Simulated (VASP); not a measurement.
# Ga5N2 (P6/mmm) in VASP: further runs

Runs on Ga5N2. Level: PBE. Tasks: relaxation of cell and atoms, single point.

All numbers are computed with VASP 6.6.1; they aren't measurements. Logs are shortened: lines on timing, memory, paths and dates and some standing lists are left out, and cuts for length are marked.

**1. The cell of the first run**

The structure is hexagonal, space group P6/mmm (No. 191). The conventional cell has a = 4.560 Å, b = 4.560 Å, c = 5.709 Å, α = 90.00°, β = 90.00°, γ = 120.00°. Within 3.0 Å of Ga (site symmetry mmm) lie 4 Ga at 2.28 Å and 4 N at 2.81 Å. Within 3.5 Å of Ga (site symmetry -6m2) lie 9 Ga at 2.63 to 3.14 Å and 6 N at 2.90 Å. Within 3.4 Å of N (site symmetry 6mm) lie 2 N at 2.41 to 3.30 Å and 12 Ga at 2.81 to 2.90 Å.

The cell was generated, and may not be a known phase.

**2. Relaxation of cell and atoms, PBE**

Input file INCAR:

```
PREC = Accurate
ENCUT = 600
EDIFF = 1E-6
ISMEAR = 0
SIGMA = 0.1
LREAL = F
LASPH = T
NELM = 80
ALGO = Normal
ISIF = 3
LWAVE = F
LCHARG = F
GGA = PE
IBRION = 2
NSW = 90
EDIFFG = -0.04
```

Input file KPOINTS:

```
Automatic mesh
0
Gamma
  6 6 4
```

Input file POSCAR:

```
Ga5N2
1.0
    4.5603079300      0.0000000000      0.0000000000
   -2.2801539700      3.9493425200      0.0000000000
    0.0000000000      0.0000000000      5.7089350100
Ga N
5 2
Direct
    0.5000000000      0.0000000000      0.0000000000
    0.0000000000      0.5000000000      0.0000000000
    0.5000000000      0.5000000000      0.0000000000
    0.3333333300      0.6666666700      0.5000000000
    0.6666666700      0.3333333300      0.5000000000
    0.0000000000      0.0000000000      0.7108500500
    0.0000000000      0.0000000000      0.2891499500
```

Potentials or basis: VASP PAW PBE potentials, release 64 (Ga_d, N).

Command:

```sh
$ cat potpaw_PBE.64/Ga_d/POTCAR potpaw_PBE.64/N/POTCAR > POTCAR
$ mpirun -np 1 vasp_std > vasp.out
```

OUTCAR:

```text
PREC = Accurate
   ENCUT = 600
   EDIFF = 1E-6
   ISMEAR = 0
   LREAL = F
   LASPH = T
   NELM = 80
   ISIF = 3
   GGA = PE
   IBRION = 2
   NSW = 90
   EDIFFG = -0.04

 ion  position               nearest neighbor table
   1  0.500  0.000  0.000-   2 2.28   2 2.28   3 2.28   3 2.28
   2  0.000  0.500  0.000-   3 2.28   3 2.28   1 2.28   1 2.28
   3  0.500  0.500  0.000-   2 2.28   2 2.28   1 2.28   1 2.28
   4  0.333  0.667  0.500-   5 2.63   5 2.63   5 2.63
   5  0.667  0.333  0.500-   4 2.63   4 2.63   4 2.63
   6  0.000  0.000  0.711-
   7  0.000  0.000  0.289-

  LATTYP: Found a hexagonal cell.
 ALAT       =     4.5603079300
 C/A-ratio  =     1.2518748948

  Lattice vectors:

 A1 = (   4.5603079300,   0.0000000000,   0.0000000000)
 A2 = (  -2.2801539700,   3.9493425200,   0.0000000000)
 A3 = (   0.0000000000,   0.0000000000,   5.7089350100)

Analysis of symmetry for initial positions (statically):
=====================================================================
 Subroutine PRICEL returns:
 Original cell was already a primitive cell.

 Routine SETGRP: Setting up the symmetry group for a
 hexagonal supercell.

 Subroutine GETGRP returns: Found 24 space group operations
 (whereof 24 operations were pure point group operations)
 out of a pool of 24 trial point group operations.

The static configuration has the point symmetry D_6h.

Analysis of symmetry for dynamics (positions and initial velocities):
=====================================================================
 Subroutine PRICEL returns:
 Original cell was already a primitive cell.

 Routine SETGRP: Setting up the symmetry group for a
 hexagonal supercell.

 Subroutine GETGRP returns: Found 24 space group operations
 (whereof 24 operations were pure point group operations)
 out of a pool of 24 trial point group operations.

The dynamic configuration has the point symmetry D_6h.

 Subroutine INISYM returns: Found 24 space group operations
 (whereof 24 operations are pure point group operations),
 and found     1 'primitive' translations

----------------------------------------------------------------------------------------

                                     Primitive cell

  volume of cell :     102.8192

  direct lattice vectors                    reciprocal lattice vectors
     4.560307930  0.000000000  0.000000000     0.219283438  0.126603352  0.000000000
    -2.280153970  3.949342520  0.000000000     0.000000000  0.253206703  0.000000000
     0.000000000  0.000000000  5.708935010     0.000000000  0.000000000  0.175164019

  length of vectors
     4.560307930  4.560307936  5.708935010     0.253206704  0.253206703  0.175164019

  position of ions in fractional coordinates (direct lattice)
     0.500000000  0.000000000  0.000000000
     0.000000000  0.500000000  0.000000000
     0.500000000  0.500000000  0.000000000
     0.333333330  0.666666670  0.500000000
     0.666666670  0.333333330  0.500000000
     0.000000000  0.000000000  0.710850050
     0.000000000  0.000000000  0.289149950

  ion indices of the primitive-cell ions
   primitive index   ion index
                 1           1
                 2           2
                 3           3
                 4           4
                 5           5
                 6           6
                 7           7

----------------------------------------------------------------------------------------

 KPOINTS: Automatic mesh

Automatic generation of k-mesh.
 Grid dimensions read from file:
 generate k-points for:    6    6    4

 Generating k-lattice:

  Cartesian coordinates                     Fractional coordinates (reciprocal lattice)
     0.036547240  0.021100559  0.000000000     0.166666667  0.000000000  0.000000000
     0.000000000  0.042201117  0.000000000     0.000000000  0.166666667  0.000000000
     0.000000000  0.000000000  0.043791005     0.000000000  0.000000000  0.250000000

  Length of vectors
     0.042201117  0.042201117  0.043791005

  Shift w.r.t. Gamma in fractional coordinates (k-lattice)
     0.000000000  0.000000000  0.000000000

 Subroutine IBZKPT returns following result:
 ===========================================

 Found     21 irreducible k-points:

 Following reciprocal coordinates:
            Coordinates               Weight
  0.000000  0.000000  0.000000      1.000000
  0.166667  0.000000  0.000000      6.000000
  0.333333  0.000000  0.000000      6.000000
  0.500000  0.000000  0.000000      3.000000
  0.166667  0.166667  0.000000      6.000000
  0.333333  0.166667  0.000000     12.000000
[... 13 lines left out ...]
  0.333333  0.166667  0.500000     12.000000
  0.333333  0.333333  0.500000      2.000000
   k-points           NKPTS =     21   k-points in BZ     NKDIM =     21   number of bands    NBANDS=     45
   number of dos      NEDOS =    301   number of ions     NIONS =      7
   total plane-waves  NPLWV =  62208
   dimension x,y,z NGX =    36 NGY =   36 NGZ =   48
   dimension x,y,z NGXF=    72 NGYF=   72 NGZF=   96
   ions per type =               5   2
   NGX,Y,Z   is equivalent  to a cutoff of  13.12, 13.12, 13.98 a.u.
   NGXF,Y,Z  is equivalent  to a cutoff of  26.25, 26.25, 27.96 a.u.
 SYSTEM =  unknown system
   PREC   = accura    normal or accurate (medium, high low for compatibility)
   ISTART =      0    job   : 0-new  1-cont  2-samecut
   ICHARG =      2    charge: 1-file 2-atom 10-const
   ISPIN  =      1    spin polarized calculation?
   LNONCOLLINEAR =      F non collinear calculations
   LSORBIT =      F    spin-orbit coupling
   LASPH  =      T    aspherical Exc in radial PAW
   ENCUT  =  600.0 eV  44.10 Ry    6.64 a.u.   9.11  9.11 11.40*2*pi/ulx,y,z
   NELM   =     80;   NELMIN=  2; NELMDL= -5     # of ELM steps
   EDIFF  = 0.1E-05   stopping-criterion for ELM
   LREAL  =      F    real-space projection
   EDIFFG = -.4E-01   stopping-criterion for IOM
   NSW    =     90    number of steps for IOM
   IBRION =      2    ionic relax: 0-MD 1-quasi-New 2-CG
   NFREE  =      1    steps in history (QN), initial steepest desc. (CG)
   ISIF   =      3    stress and relaxation
   ISYM   =      2    0-nonsym 1-usesym 2-fastsym
   POTIM  = 0.5000    time-step for ionic-motion
   TEBEG  =    0.0;   TEEND  =   0.0 temperature during run
   PSTRESS=    0.0 pullay stress
   NELECT =      75.0000    total number of electrons
   NUPDOWN=      -1.0000    fix difference up-down
   EMIN   =  10.00;   EMAX   =-10.00  energy-range for DOS
   EFERMI =   0.00;   METHOD = LEGACY
   ISMEAR =     0;   SIGMA  =   0.10  broadening in eV -4-tet -1-fermi 0-gaus
   EFERMI_NEDOS =   21; number of points for ismear=-14 and -15
   IALGO  =     38    algorithm
   IMIX   =      4    mixing-type and parameters
     AMIX     =   0.40;   BMIX     =  1.00
     AMIX_MAG =   1.60;   BMIX_MAG =  1.00
  volume/ion in A,a.u.               =      14.69        99.12
  Fermi-wavevector in a.u.,A,eV,Ry     =   1.473682  2.784856 29.548314  2.171740
  Thomas-Fermi vector in A             =   2.588546
   LORBIT       =      0    0 simple, 1 ext, 2 COOP (PROOUT), +10 PAW based schemes
   GGA     = PE    functional components
   LHFCALC =     F    Hartree Fock is set to
   AEXX    =    0.0000 exact exchange contribution
   IVDW    =     0    specifies the selected vdW correction
   LEPSILON=     F    determine dielectric tensor
   LRPA    =     F    only Hartree local field effects (RPA)
 conjugate gradient relaxation of ions
 non-spin polarized calculation
 Gauss-broadening in eV      SIGMA  =   0.10
  energy-cutoff  :      600.00
  volume of cell :      102.82
 maximum number of plane-waves:      3456
   NGX = 19   NGY = 19   NGZ = 23

--------------------------------------- Ionic step        1  -------------------------------------------

 number of electron      74.9999967 magnetization

 Free energy of the ion-electron system (eV)
  ---------------------------------------------------
  ext. energy  EPLUGINS =         0.00000000
  ---------------------------------------------------
  free energy    TOTEN  =       -21.26736608 eV

  energy without entropy =      -21.23822533  energy(sigma->0) =      -21.25279571

------------------------ aborting loop because EDIFF is reached ----------------------------------------

  FORCE on cell =-STRESS in cart. coord.  units (eV):
  Direction    XX          YY          ZZ          XY          YZ          ZX
  --------------------------------------------------------------------------------------
  -------------------------------------------------------------------------------------
  Total       12.1311003     12.1311003     -3.0294622     -0.0000000      0.0000000     -0.0000000
  in kB      189.0326000    189.0326003    -47.2065273     -0.0000002      0.0000000     -0.0000000
  external PRESSURE =     110.2862243 kB  Pullay stress =       0.0000000 kB
[... 104 lines left out ...]
  FREE ENERGIE OF THE ION-ELECTRON SYSTEM (eV)
  ---------------------------------------------------
  free  energy   TOTEN  =       -22.4059139151 eV

  energy  without entropy=      -22.3850145762  energy(sigma->0) =      -22.39546425

 E-fermi :   3.8610     XC(G=0):  -9.9718

 val. band max:        3.8585960464   @ k =   0.3333   0.0000   0.0000
 cond. band min:       3.8841803698   @ k =   0.0000   0.0000   0.2500
 fundamental gap:      0.0255843234
 Fermi energy:         3.8609806135

 k-point     1 :       0.0000    0.0000    0.0000
  band No.  band energies     occupation
      1     -19.6174      2.00000
      2     -11.2876      2.00000
      3     -11.1870      2.00000
      4     -11.1870      2.00000
      5     -11.1736      2.00000
      6     -11.1736      2.00000
[... 997 lines left out ...]
     44       9.1367      0.00000
     45       9.1966      0.00000

 E-fermi :   4.2791     XC(G=0): -10.2569

 val. band max:        4.2063662566   @ k =   0.3333   0.3333   0.0000
 cond. band min:       4.2998432626   @ k =   0.1667   0.1667   0.0000
 fundamental gap:      0.0934770060
 Fermi energy:         4.2791325410

 k-point     1 :       0.0000    0.0000    0.0000
  band No.  band energies     occupation
      1     -19.1993      2.00000
      2     -10.9131      2.00000
      3     -10.7758      2.00000
      4     -10.7758      2.00000
      5     -10.7734      2.00000
      6     -10.7734      2.00000
[... 997 lines left out ...]
     44      10.0684      0.00000
     45      10.1864      0.00000

[... ionic steps 4 to 67 ...]

--------------------------------------- Ionic step       68  -------------------------------------------

 number of electron      75.0000141 magnetization

------------------------ aborting loop because EDIFF is reached ----------------------------------------
[... 77 lines left out ...]
--------------------------------------- Ionic step       70  -------------------------------------------

 number of electron      75.0000135 magnetization

 Free energy of the ion-electron system (eV)
  ---------------------------------------------------
  ext. energy  EPLUGINS =         0.00000000
  ---------------------------------------------------
  free energy    TOTEN  =       -29.39745904 eV

  energy without entropy =      -29.38785842  energy(sigma->0) =      -29.39265873

 E-fermi :   4.1493     XC(G=0): -10.1849

 val. band max:        4.1268226234   @ k =   0.3333   0.3333   0.0000
 cond. band min:       4.2005169261   @ k =   0.1667   0.1667   0.0000
 fundamental gap:      0.0736943027
 Fermi energy:         4.1492837689

 k-point     1 :       0.0000    0.0000    0.0000
  band No.  band energies     occupation
      1     -19.3407      2.00000
      2     -11.0043      2.00000
      3     -10.8778      2.00000
      4     -10.8778      2.00000
      5     -10.8652      2.00000
      6     -10.8652      2.00000
[... 1031 lines left out ...]
  FREE ENERGIE OF THE ION-ELECTRON SYSTEM (eV)
  ---------------------------------------------------
  free  energy   TOTEN  =       -29.3974590395 eV

  energy  without entropy=      -29.3878584212  energy(sigma->0) =      -29.39265873

 reached required accuracy - stopping structural energy minimisation
```

It took 44 min on 1 thread of Intel Xeon 6975P-C (Granite Rapids), shared host; peak memory 0.34 GiB.

Results:

```
Free energy                           : -29.3975 eV
Relaxed volume                        : 18.39 Å³/atom
Relaxed cell                          : a = 5.628 Å, b = 5.628 Å, c = 4.693 Å, α = 90.00°, β = 90.00°, γ = 120.00°
Space group after relaxing (to 0.1 Å) : P6/mmm (No. 191)
Pressure after relaxing               : 0.1 GPa
Largest force after relaxing          : 0.036 eV/Å
Band gap on the k mesh                : zero (an odd number of electrons rules out a gap without spin polarisation)
```

Forces on the atoms (eV/Å):
```
Ga   0.000  0.000  0.000
Ga   0.000  0.000  0.000
Ga   0.000  0.000  0.000
Ga   0.000  0.000  0.000
Ga   0.000  0.000  0.000
N    0.000  0.000  0.036
N    0.000  0.000 -0.036
```

Final structure:
```cif
data_structure
_symmetry_space_group_name_H-M 'P 1'
_symmetry_Int_Tables_number 1
_cell_length_a 5.6280
_cell_length_b 5.6280
_cell_length_c 4.6930
_cell_angle_alpha 90.000
_cell_angle_beta 90.000
_cell_angle_gamma 120.000
_cell_volume 128.73
loop_
_atom_site_label
_atom_site_type_symbol
_atom_site_fract_x
_atom_site_fract_y
_atom_site_fract_z
_atom_site_occupancy
Ga1 Ga 0.50000 0.00000 0.00000 1
Ga2 Ga 0.00000 0.50000 0.00000 1
Ga3 Ga 0.50000 0.50000 0.00000 1
Ga4 Ga 0.33333 0.66667 0.50000 1
Ga5 Ga 0.66667 0.33333 0.50000 1
N1 N 0.00000 0.00000 0.62038 1
N2 N 0.00000 0.00000 0.37962 1
```

Caveat: the volume moved by over 15 % at a fixed basis, so the end points are rough.

**3. Single point, PBE, collinear spin, ferromagnetic start**

Input file INCAR:

```
SYSTEM = Ga5N2
ALGO = Normal
EDIFF = 1E-6
ENCUT = 520
GGA = PE
ISIF = 2
ISMEAR = 0
ISPIN = 2
LASPH = .True.
LCHARG = .False.
LORBIT = 11
LREAL = .False.
LWAVE = .False.
MAGMOM = 0 0 0 0 0 1 1
NBANDS = 50
NELM = 150
PREC = Accurate
SIGMA = 0.1
```

Input file KPOINTS:

```
k-points
0
Gamma
  6 6 4
  0 0 0
```

POSCAR is that of step 2.

Potentials or basis: VASP PAW PBE potentials, release 64 (Ga_d, N).

Command:

```sh
$ cat potpaw_PBE.64/Ga_d/POTCAR potpaw_PBE.64/N/POTCAR > POTCAR
$ mpirun -np 1 vasp_std > vasp.out
```

It took 1.7 min on 1 thread of Intel Xeon 6975P-C (Granite Rapids), shared host; peak memory 0.34 GiB.

It converged, with:

```
Free energy                                           : -21.2711 eV
Pressure                                              : 11.2 GPa
Largest force                                         : 0.242 eV/Å
Net moment                                            : 0.46 μB per cell
Site moments                                          : Ga +0.01, +0.00 (each value once); N +0.16 μB
Valence electrons inside the program's atomic spheres : Ga 11.86, 11.51 (each value once); N 3.36
```

Forces in eV/Å, atoms in the order of the input:
```
Ga   0.000  0.000  0.000
Ga   0.000  0.000  0.000
Ga   0.000  0.000  0.000
Ga   0.000  0.000  0.000
Ga   0.000  0.000  0.000
N    0.000  0.000  0.242
N    0.000  0.000 -0.242
```

Stress tensor (GPa, compression positive):
```
19.17  0.00  0.00
 0.00 19.17  0.00
 0.00  0.00 -4.60
```

Levels at points of the mesh, in eV from the Fermi level:
Spin up:
```csv
k point,band 34,band 35,band 36,band 37,band 38,band 39,band 40,band 41,band 42,band 43
"(0.00, 0.00, 0.00)",-1.92,-1.75,-1.75,-1.45,-1.45,0.24,0.46,1.16,1.16,1.86
"(0.50, 0.00, 0.00)",-2.81,-1.86,-1.03,-0.79,-0.32,-0.01,0.39,1.27,1.68,4.84
"(0.00, 0.00, 0.50)",-2.59,-2.59,-1.05,-0.93,-0.93,-0.58,-0.32,-0.32,1.17,1.84
"(0.50, 0.00, 0.50)",-2.88,-2.68,-1.23,-0.52,0.50,1.54,1.54,1.83,3.03,3.50
```
Spin down:
```csv
k point,band 34,band 35,band 36,band 37,band 38,band 39,band 40,band 41
"(0.00, 0.00, 0.00)",-1.75,-1.75,-1.56,-1.24,-1.24,0.46,0.70,1.23
"(0.50, 0.00, 0.00)",-2.71,-1.68,-0.99,-0.74,-0.12,0.16,0.86,1.46
"(0.00, 0.00, 0.50)",-2.42,-2.42,-0.93,-0.93,-0.77,-0.57,-0.32,-0.32
"(0.50, 0.00, 0.50)",-2.73,-2.33,-1.06,-0.38,0.68,1.61,1.85,1.94
```

Caveat: the stress differs along the axes, from -5 to 19 GPa; a moment this small can come from the mesh or the smearing.

The gap in the log of VASP goes by the Fermi energy; the results here count the filled bands.